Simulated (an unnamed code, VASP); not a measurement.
## Mg in VASP and in the unnamed code

INCAR

```
PREC = Accurate
ENCUT = 520
EDIFF = 1E-6
ISMEAR = 0
SIGMA = 0.1
LREAL = F
LASPH = T
NELM = 60
ALGO = Normal
ISIF = 2
LWAVE = F
LCHARG = F
GGA = PS
NBANDS = 7
```

File KPOINTS:

```
regular mesh
0
Gamma
  15 15 12
```

The input POSCAR:

```
Mg
1.0
    3.0658563295      0.0000000000      0.0000000000
   -1.5329281648      2.6551094657      0.0000000000
    0.0000000000      0.0000000000      3.3344016229
Mg
1
Direct
    0.0000000000      0.0000000000      0.0000000000
```

Input for the unnamed code:

```yaml
crystal:
  lattice:
    - [3.0658563295, 0.0, 0.0]
    - [-1.5329281648, 2.6551094657, 0.0]
    - [0.0, 0.0, 3.3344016229]
  atoms:
    - { symbol: Mg, position: [0.0, 0.0, 0.0] }
basis:
  ecutwfc: 420
kpoints:
  mp_grid: { grid: [15, 15, 12] }
hamiltonian:
  xc: pbesol
scf:
  occupations: { method: gaussian, width: 0.1 }
output:
  forces: true
  stress: true
  eigenvalues: true
  populations: true
```

Alike in both runs: task single point; functional PBEsol; k mesh 15 × 15 × 12; occupations gaussian, width 0.1 eV; no spin polarisation.

|  | VASP | unnamed code |
| --- | --- | --- |
| version | VASP 6.6.1 | unnamed code |
| potentials or method | VASP PAW PBE potentials, release 64 (Mg) | scalar-relativistic, plane waves, PAW |
| plane-wave cutoff (eV) | 520 | 420 |
| valence electrons in the cell | 2 | 10 |

The unnamed code gave:

```
gap on the k mesh at the Fermi level (eV)                     : none
pressure (GPa)                                                : -1.1
traceless stress, the component that is largest in VASP (GPa) : -2.21
```

Question: Which values does VASP return?

Answer: gap on the k mesh at the Fermi level (eV): none; pressure (GPa): -1.2; traceless stress, the component that is largest in VASP (GPa): -2.21.

VASP's potentials were made for PBE, not for PBEsol. A gap of «none» marks a metal or a gap that the smearing closes. VASP's potentials hold 2 valence electrons a cell and the unnamed code's 10, so a difference there can come from the potentials and not from the codes.

Time and hardware:

|  | VASP | unnamed code |
| --- | --- | --- |
| wall time | not given | 6 s |
| run on | 1 core | 1 thread |
| processor | Intel Xeon 8259CL | not recorded |
| launch command | `mpirun -np 1 vasp_std > vasp.out` | `dft run input.yaml --threads 1 --pin off --max-ram 1331MiB --backend cpu --events-out ev --progress --plain --runs-dir out` |

Each run was timed once on a host shared with other jobs, which can slow it. A run may also have computed things that aren't shown. The unnamed code was a development build. These times show the scale of the cost.
